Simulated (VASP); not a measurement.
# NaC12 in VASP: settings compared

The runs below take NaC12 through single point, with PBEsol, PBE+D3(BJ).

Everything below comes from runs of VASP 6.6.1. Logs are shortened: lines on timing, memory, paths and dates and some standing lists are left out, and cuts for length are marked.

## Step 1: The cell of the first run

Symmetry: P6/mmm, No. 191, hexagonal system. The conventional cell has a = 4.292 Å, b = 4.292 Å, c = 7.801 Å, α = 90.00°, β = 90.00°, γ = 120.00°. Within 3.7 Å of Na (site symmetry 6/mmm) lie 24 C at 2.67 to 3.64 Å. Within 1.9 Å of C (site symmetry m) lie 3 C at 1.43 Å.

## Step 2: Single point, PBEsol

Contents of INCAR:

```
PREC = Accurate ; ENCUT = 520
EDIFF = 1E-6 ; ISMEAR = 0
SIGMA = 0.1 ; LREAL = F
LASPH = T ; NELM = 60
ALGO = Normal ; ISIF = 2
LWAVE = F ; LCHARG = F
GGA = PS ; NBANDS = 40
```

Contents of KPOINTS:

```
Automatic mesh
0
Gamma
  12 12 6
```

Contents of POSCAR:

```
NaC12
1.0
    4.2923713866      0.0000000000      0.0000000000
   -2.1461856933      3.7173026633      0.0000000000
    0.0000000000      0.0000000000      7.8005156372
Na C
1 12
Direct
    0.0000000000      0.0000000000      0.0000000000
    0.3334063880      0.0000000000      0.7116305778
    0.0000000000      0.3334063880      0.7116305778
    0.6665936120      0.6665936120      0.7116305778
    0.6665936120      0.0000000000      0.7116305778
    0.3334063880      0.3334063880      0.7116305778
    0.0000000000      0.6665936120      0.7116305778
    0.6665936120      0.0000000000      0.2883694222
    0.3334063880      0.3334063880      0.2883694222
    0.0000000000      0.6665936120      0.2883694222
    0.3334063880      0.0000000000      0.2883694222
    0.0000000000      0.3334063880      0.2883694222
    0.6665936120      0.6665936120      0.2883694222
```

Potentials or basis: VASP PAW PBE potentials, release 64 (Na_pv, C).

Command:

```console
> cat potpaw_PBE.64/Na_pv/POTCAR potpaw_PBE.64/C/POTCAR > POTCAR
> mpirun -np 1 vasp_std > vasp.out
```

OUTCAR:

```text
PREC = Accurate
   ENCUT = 520
   EDIFF = 1E-6
   ISMEAR = 0
   LREAL = F
   LASPH = T
   NELM = 60
   ISIF = 2
   GGA = PS

 ion  position               nearest neighbor table
   1  0.000  0.000  0.000-
   2  0.333  0.000  0.712-   5 1.43   6 1.43   7 1.43
   3  0.000  0.333  0.712-   7 1.43   6 1.43   5 1.43
   4  0.667  0.667  0.712-   6 1.43   7 1.43   5 1.43
   5  0.667  0.000  0.712-   2 1.43   3 1.43   4 1.43
   6  0.333  0.333  0.712-   4 1.43   3 1.43   2 1.43
   7  0.000  0.667  0.712-   3 1.43   4 1.43   2 1.43
   8  0.667  0.000  0.288-  11 1.43  12 1.43  13 1.43
   9  0.333  0.333  0.288-  13 1.43  12 1.43  11 1.43
  10  0.000  0.667  0.288-  12 1.43  13 1.43  11 1.43
  11  0.333  0.000  0.288-   8 1.43   9 1.43  10 1.43
  12  0.000  0.333  0.288-  10 1.43   9 1.43   8 1.43
  13  0.667  0.667  0.288-   9 1.43  10 1.43   8 1.43

  LATTYP: Found a hexagonal cell.
 ALAT       =     4.2923713866
 C/A-ratio  =     1.8172974644

  Lattice vectors:

 A1 = (   4.2923713866,   0.0000000000,   0.0000000000)
 A2 = (  -2.1461856933,   3.7173026633,   0.0000000000)
 A3 = (   0.0000000000,   0.0000000000,   7.8005156372)

Analysis of symmetry for initial positions (statically):
=====================================================================
 Subroutine PRICEL returns:
 Original cell was already a primitive cell.

 Routine SETGRP: Setting up the symmetry group for a
 hexagonal supercell.

 Subroutine GETGRP returns: Found 24 space group operations
 (whereof 24 operations were pure point group operations)
 out of a pool of 24 trial point group operations.

The static configuration has the point symmetry D_6h.

Analysis of symmetry for dynamics (positions and initial velocities):
=====================================================================
 Subroutine PRICEL returns:
 Original cell was already a primitive cell.

 Routine SETGRP: Setting up the symmetry group for a
 hexagonal supercell.

 Subroutine GETGRP returns: Found 24 space group operations
 (whereof 24 operations were pure point group operations)
 out of a pool of 24 trial point group operations.

The dynamic configuration has the point symmetry D_6h.

 Subroutine INISYM returns: Found 24 space group operations
 (whereof 24 operations are pure point group operations),
 and found     1 'primitive' translations

----------------------------------------------------------------------------------------

                                     Primitive cell

  volume of cell :     124.4654

  direct lattice vectors                    reciprocal lattice vectors
     4.292371387  0.000000000  0.000000000     0.232971453  0.134506131  0.000000000
    -2.146185693  3.717302663  0.000000000     0.000000000  0.269012263  0.000000000
     0.000000000  0.000000000  7.800515637     0.000000000  0.000000000  0.128196653

  length of vectors
     4.292371387  4.292371387  7.800515637     0.269012263  0.269012263  0.128196653

  position of ions in fractional coordinates (direct lattice)
     0.000000000  0.000000000  0.000000000
     0.333406388  0.000000000  0.711630578
     0.000000000  0.333406388  0.711630578
     0.666593612  0.666593612  0.711630578
     0.666593612  0.000000000  0.711630578
     0.333406388  0.333406388  0.711630578
     0.000000000  0.666593612  0.711630578
     0.666593612  0.000000000  0.288369422
     0.333406388  0.333406388  0.288369422
     0.000000000  0.666593612  0.288369422
     0.333406388  0.000000000  0.288369422
     0.000000000  0.333406388  0.288369422
     0.666593612  0.666593612  0.288369422

  ion indices of the primitive-cell ions
   primitive index   ion index
                 1           1
                 2           2
                 3           3
                 4           4
                 5           5
                 6           6
                 7           7
                 8           8
                 9           9
                10          10
                11          11
                12          12
                13          13

[... 60 lines left out ...]
  band No.  band energies     occupation
      1     -20.1634      2.00000
      2     -20.1570      2.00000
      3     -20.1567      2.00000
      4     -14.9239      2.00000
      5     -14.7132      2.00000
      6      -8.8055      2.00000
[... 31 lines left out ...]
     38      13.0023      0.00000
     39      13.5070      0.00000

 k-point     3 :       0.1667   -0.0000    0.0000
  band No.  band energies     occupation
      1     -20.1625      2.00000
      2     -20.1584      2.00000
      3     -20.1570      2.00000
      4     -14.7591      2.00000
      5     -14.5524      2.00000
      6      -9.7489      2.00000
[... 31 lines left out ...]
     38      13.5620      0.00000
     39      13.8417      0.00000

 k-point     4 :       0.2500   -0.0000    0.0000
  band No.  band energies     occupation
      1     -20.1613      2.00000
      2     -20.1602      2.00000
      3     -20.1574      2.00000
      4     -14.4854      2.00000
      5     -14.2849      2.00000
      6     -10.6804      2.00000
[... 31 lines left out ...]
     38      13.8597      0.00000
     39      13.9500      0.00000
[... 754 lines left out ...]
     38      13.5621      0.00000
     39      13.8774      0.00000

 k-point    23 :       0.2500   -0.0000    0.1667
  band No.  band energies     occupation
      1     -20.1613      2.00000
      2     -20.1602      2.00000
      3     -20.1574      2.00000
      4     -14.4771      2.00000
      5     -14.2938      2.00000
      6     -10.6776      2.00000
[... 31 lines left out ...]
     38      13.9090      0.00000
     39      14.0641      0.00000

 k-point    24 :       0.3333   -0.0000    0.1667
  band No.  band energies     occupation
      1     -20.1620      2.00000
      2     -20.1601      2.00000
      3     -20.1579      2.00000
      4     -14.0963      2.00000
      5     -13.9194      2.00000
      6     -11.5447      2.00000
[... 31 lines left out ...]
     38      13.2790      0.00000
     39      13.3193      0.00000

 [... further k-points ...]

 [bands above 39 left out]

------------------------ aborting loop because EDIFF is reached ----------------------------------------

  FORCE on cell =-STRESS in cart. coord.  units (eV):
  Direction    XX          YY          ZZ          XY          YZ          ZX
  --------------------------------------------------------------------------------------
  -------------------------------------------------------------------------------------
  Total       -0.2836490     -0.2836490      0.3955824      0.0000000      0.0000000      0.0000000
  in kB       -3.6512641     -3.6512641      5.0921242      0.0000000      0.0000000      0.0000000
  external PRESSURE =      -0.7368013 kB  Pullay stress =       0.0000000 kB

 VOLUME and BASIS-vectors are now :
 -----------------------------------------------------------------------------
  energy-cutoff  :      520.00
  volume of cell :      124.47
      direct lattice vectors                 reciprocal lattice vectors
     4.292371387  0.000000000  0.000000000     0.232971453  0.134506131  0.000000000
    -2.146185693  3.717302663  0.000000000     0.000000000  0.269012263  0.000000000
     0.000000000  0.000000000  7.800515637     0.000000000  0.000000000  0.128196653

 POSITION                                       TOTAL-FORCE (eV/Angst)
 -----------------------------------------------------------------------------------
      0.00000      0.00000      0.00000        -0.000000      0.000000     -0.000000
      1.43110      0.00000      5.55109        -0.007917      0.000000     -0.002875
     -0.71555      1.23937      5.55109         0.003959     -0.006856     -0.002875
      1.43063      2.47793      5.55109         0.003959      0.006856     -0.002875
      2.86127      0.00000      5.55109         0.007917      0.000000     -0.002875
      0.71555      1.23937      5.55109        -0.003959     -0.006856     -0.002875
     -1.43063      2.47793      5.55109        -0.003959      0.006856     -0.002875
      2.86127      0.00000      2.24943         0.007917      0.000000      0.002875
      0.71555      1.23937      2.24943        -0.003959     -0.006856      0.002875
     -1.43063      2.47793      2.24943        -0.003959      0.006856      0.002875
      1.43110      0.00000      2.24943        -0.007917      0.000000      0.002875
     -0.71555      1.23937      2.24943         0.003959     -0.006856      0.002875
      1.43063      2.47793      2.24943         0.003959      0.006856      0.002875
 -----------------------------------------------------------------------------------
    total drift:                               -0.000000     -0.000000     -0.000000

  FREE ENERGIE OF THE ION-ELECTRON SYSTEM (eV)
  ---------------------------------------------------
  free  energy   TOTEN  =      -117.1207777275 eV

  energy  without entropy=     -117.1112158750  energy(sigma->0) =     -117.11599680
```

It took 3 min on 1 thread of Intel Xeon 6975P-C (Granite Rapids), shared host; peak memory 0.38 GiB.

What came out:

* Free energy: -117.1208 eV
* Pressure: -0.1 GPa
* Largest force: 0.008 eV/Å
* Band gap on the k mesh: zero (an odd number of electrons rules out a gap without spin polarisation)

Forces on the atoms (eV/Å):
```
Na   0.000  0.000  0.000
C   -0.008  0.000 -0.003
C    0.004 -0.007 -0.003
C    0.004  0.007 -0.003
C    0.008  0.000 -0.003
C   -0.004 -0.007 -0.003
C   -0.004  0.007 -0.003
C    0.008  0.000  0.003
C   -0.004 -0.007  0.003
C   -0.004  0.007  0.003
C   -0.008  0.000  0.003
C    0.004 -0.007  0.003
C    0.004  0.007  0.003
```

Caveat: the PAW data sets were made with another functional, which shifts forces and pressure a little; an odd number of electrons without spin polarisation forces a metal; a magnetic or distorted state may lie lower.

## Step 3: Single point, PBE+D3(BJ), collinear spin

This run uses another cell than the first one, of 9.50 Å³/atom.

Contents of INCAR:

```
PREC = Accurate ; ENCUT = 520
EDIFF = 1E-7 ; ISMEAR = 0
SIGMA = 0.1 ; LREAL = False
LASPH = True ; NELM = 150
ALGO = Normal ; ISIF = 2
LWAVE = False ; LCHARG = False
ISPIN = 2 ; MAGMOM = 0 1 1 1 1 1 1 1 1 1 1 1 1
LORBIT = 11 ; GGA = PE
IVDW = 12 ; NBANDS = 44
```

Contents of KPOINTS:

```
regular mesh
0
Gamma
  6 6 2
```

Contents of POSCAR:

```
NaC12
1.0
    4.2907370623      0.0000000000      0.0000000000
   -2.1453685311      3.7158872969      0.0000000000
    0.0000000000      0.0000000000      7.7434721330
Na C
1 12
Direct
    0.0000000000      0.0000000000      0.0000000000
    0.3333932590      0.0000000000      0.7092063018
    0.0000000000      0.3333932590      0.7092063018
    0.6666067410      0.6666067410      0.7092063018
    0.6666067410      0.0000000000      0.7092063018
    0.3333932590      0.3333932590      0.7092063018
    0.0000000000      0.6666067410      0.7092063018
    0.6666067410      0.0000000000      0.2907936982
    0.3333932590      0.3333932590      0.2907936982
    0.0000000000      0.6666067410      0.2907936982
    0.3333932590      0.0000000000      0.2907936982
    0.0000000000      0.3333932590      0.2907936982
    0.6666067410      0.6666067410      0.2907936982
```

Potentials or basis: VASP PAW PBE potentials, release 64 (Na_pv, C).

Command:

```console
> cat potpaw_PBE.64/Na_pv/POTCAR potpaw_PBE.64/C/POTCAR > POTCAR
> mpirun -np 1 vasp_std > vasp.out
```

It took 1.7 min on 1 thread of Intel Xeon 6975P-C (Granite Rapids), shared host; peak memory 0.33 GiB.

It converged, with:

```yaml
Free_energy: -113.4801 eV
Pressure: 0.4 GPa
Net_moment: 0.00 μB per cell
Valence_electrons_inside_the_program's_atomic_spheres: Na 6.03; C 2.64
Dispersion_energy_per_atom: -0.131 eV
```

Forces on the atoms (eV/Å):
```
Na   0.000  0.000  0.000
C    0.002  0.000 -0.001
C   -0.001  0.001 -0.001
C   -0.001 -0.001 -0.001
C   -0.002  0.000 -0.001
C    0.001  0.001 -0.001
C    0.001 -0.001 -0.001
C   -0.002  0.000  0.001
C    0.001  0.001  0.001
C    0.001 -0.001  0.001
C    0.002  0.000  0.001
C   -0.001  0.001  0.001
C   -0.001 -0.001  0.001
```

Stress tensor (GPa, compression positive):
```
0.62 0.00 0.00
0.00 0.62 0.00
0.00 0.00 0.02
```

Levels at points of the mesh, in eV from the Fermi level:
Spin up:
| k point | band 23 | band 24 | band 25 | band 26 | band 27 | band 28 | band 29 | band 30 | band 31 | band 32 |
| --- | --- | --- | --- | --- | --- | --- | --- | --- | --- | --- |
| (0.00, 0.00, 0.00) | -4.02 | -1.74 | -1.74 | -1.67 | -1.67 | -0.89 | -0.89 | -0.73 | -0.73 | 0.48 |
| (0.50, 0.00, 0.00) | -7.12 | -5.92 | -5.91 | -4.07 | -3.12 | -0.25 | 1.00 | 2.86 | 3.22 | 4.72 |
| (0.00, 0.00, 0.50) | -4.03 | -1.67 | -1.67 | -1.52 | -1.52 | -0.99 | -0.99 | -0.91 | -0.91 | 1.22 |
| (0.50, 0.00, 0.50) | -6.95 | -6.24 | -6.15 | -3.97 | -3.25 | 0.00 | 0.64 | 3.50 | 3.94 | 4.84 |
Spin down:
| k point | band 24 | band 25 | band 26 | band 27 | band 28 | band 29 | band 30 | band 31 |
| --- | --- | --- | --- | --- | --- | --- | --- | --- |
| (0.00, 0.00, 0.00) | -1.74 | -1.74 | -1.67 | -1.67 | -0.89 | -0.89 | -0.73 | -0.73 |
| (0.50, 0.00, 0.00) | -5.92 | -5.91 | -4.07 | -3.12 | -0.25 | 1.00 | 2.86 | 3.22 |
| (0.00, 0.00, 0.50) | -1.67 | -1.67 | -1.52 | -1.52 | -0.99 | -0.99 | -0.91 | -0.91 |
| (0.50, 0.00, 0.50) | -6.24 | -6.15 | -3.97 | -3.25 | 0.00 | 0.64 | 3.50 | 3.94 |

Caveat: the k points lie up to 0.41 Å⁻¹ apart.

## Step 4: Single point, PBE+D3(BJ), collinear spin

This run uses another cell than the first one, of 8.45 Å³/atom.

Contents of INCAR:

```
SYSTEM = NaC12
ALGO = Normal
EDIFF = 1E-7
ENCUT = 520
GGA = PE
ISIF = 2
ISMEAR = 0
ISPIN = 2
IVDW = 12
LASPH = .True.
LCHARG = .False.
LORBIT = 11
LREAL = .False.
LWAVE = .False.
MAGMOM = 0 1 1 1 1 1 1 1 1 1 1 1 1
NBANDS = 44
NELM = 150
PREC = Accurate
SIGMA = 0.1
```

Contents of KPOINTS:

```
k-points
0
Gamma
  6 6 4
  0 0 0
```

Contents of POSCAR:

```
NaC12
1.0
    4.2540080000      0.0000000000      0.0000000000
   -2.1270040000      3.6840790000      0.0000000000
    0.0000000000      0.0000000000      7.0097388200
Na C
1 12
Direct
    0.0000000000      0.0000000000      0.0000000000
    0.3333333300      0.0000000000      0.7546457200
    0.0000000000      0.3333333300      0.7546457200
    0.6666666700      0.6666666700      0.7546457200
    0.6666666700      0.0000000000      0.7622854300
    0.3333333300      0.3333333300      0.7622854300
    0.0000000000      0.6666666700      0.7622854300
    0.6666666700      0.0000000000      0.2377145700
    0.3333333300      0.3333333300      0.2377145700
    0.0000000000      0.6666666700      0.2377145700
    0.3333333300      0.0000000000      0.2453542800
    0.0000000000      0.3333333300      0.2453542800
    0.6666666700      0.6666666700      0.2453542800
```

Command:

```console
> cat potpaw_PBE.64/Na_pv/POTCAR potpaw_PBE.64/C/POTCAR > POTCAR
> mpirun -np 1 vasp_std > vasp.out
```

Wall time 2.1 min (1 thread of Intel Xeon 6975P-C (Granite Rapids), shared host); peak memory 0.34 GiB.

The run converged. Its results:

- Free energy: -111.1874 eV
- Pressure: 17.2 GPa
- Largest force: 1.796 eV/Å
- Net moment: 0.00 μB per cell
- Valence electrons inside the program's atomic spheres: Na 6.25; C 2.68, 2.69 (each value once)
- Dispersion energy per atom: -0.146 eV

Forces on the atoms (eV/Å):
```
Na   0.000  0.000  0.000
C    0.484  0.000  0.006
C   -0.242  0.419  0.006
C   -0.242 -0.419  0.006
C   -0.631  0.000 -1.681
C    0.316  0.547 -1.681
C    0.316 -0.547 -1.681
C   -0.631  0.000  1.681
C    0.316  0.547  1.681
C    0.316 -0.547  1.681
C    0.484  0.000 -0.006
C   -0.242  0.419 -0.006
C   -0.242 -0.419 -0.006
```

Stress tensor (GPa, compression positive):
```
14.68  0.00  0.00
 0.00 14.68  0.00
 0.00  0.00 22.39
```

Levels at points of the mesh, in eV from the Fermi level:
Spin up:
| k point | band 25 | band 26 | band 27 | band 28 | band 29 | band 30 |
| --- | --- | --- | --- | --- | --- | --- |
| (0.00, 0.00, 0.00) | -1.82 | -1.70 | -1.70 | -0.91 | -0.91 | -0.58 |
| (0.50, 0.00, 0.00) | -5.70 | -4.10 | -3.10 | -0.32 | 1.27 | 4.24 |
| (0.00, 0.00, 0.50) | -1.51 | -1.32 | -1.32 | -1.29 | -1.29 | -1.01 |
| (0.50, 0.00, 0.50) | -6.32 | -3.70 | -3.55 | 0.15 | 0.65 | 4.71 |
Spin down:
| k point | band 25 | band 26 | band 27 | band 28 | band 29 | band 30 |
| --- | --- | --- | --- | --- | --- | --- |
| (0.00, 0.00, 0.00) | -1.82 | -1.70 | -1.70 | -0.91 | -0.91 | -0.58 |
| (0.50, 0.00, 0.00) | -5.70 | -4.10 | -3.10 | -0.32 | 1.27 | 4.24 |
| (0.00, 0.00, 0.50) | -1.51 | -1.32 | -1.32 | -1.29 | -1.29 | -1.01 |
| (0.50, 0.00, 0.50) | -6.32 | -3.70 | -3.55 | 0.15 | 0.65 | 4.71 |

Caveat: the stress differs along the axes, from 15 to 22 GPa; forces of over 1 eV/Å act on the atoms, so gaps and moduli don't describe the material at rest.

## Step 5: Summary

| level | spin | cell | k mesh | gap on the mesh (eV) | pressure (GPa) | moment (μB) | largest force (eV/Å) |
| --- | --- | --- | --- | --- | --- | --- | --- |
| PBEsol | off | a = 4.292, b = 4.292, c = 7.801 Å, angles 90.0, 90.0, 120.0°, 13 atoms, atomic positions A | 12 × 12 × 6 | none | -0.1 | - | 0.01 |
| PBE+D3(BJ) | collinear | a = 4.291, b = 4.291, c = 7.743 Å, angles 90.0, 90.0, 120.0°, 13 atoms, atomic positions B | 6 × 6 × 2 | none | 0.4 | 0.00 | - |
| PBE+D3(BJ) | collinear | a = 4.254, b = 4.254, c = 7.010 Å, angles 90.0, 90.0, 120.0°, 13 atoms, atomic positions C | 6 × 6 × 4 | none | 17.2 | 0.00 | 1.80 |

Alike in all rows: task single point; potentials or basis VASP PAW PBE potentials, release 64 (Na_pv, C); cutoff (eV) 520; smearing gaussian 0.1 eV.

Caveats: some runs use coarse meshes; the PAW data sets were made with another functional, which shifts forces and pressure a little (at least some runs); an odd number of electrons without spin polarisation forces a metal (at least some runs); a magnetic or distorted state may lie lower (at least some runs); the stress differs along the axes, from 15 to 22 GPa (at least some runs); forces of over 1 eV/Å act on the atoms, so gaps and moduli don't describe the material at rest (at least some runs).

Absolute energies hang on the potentials; compare differences alone.
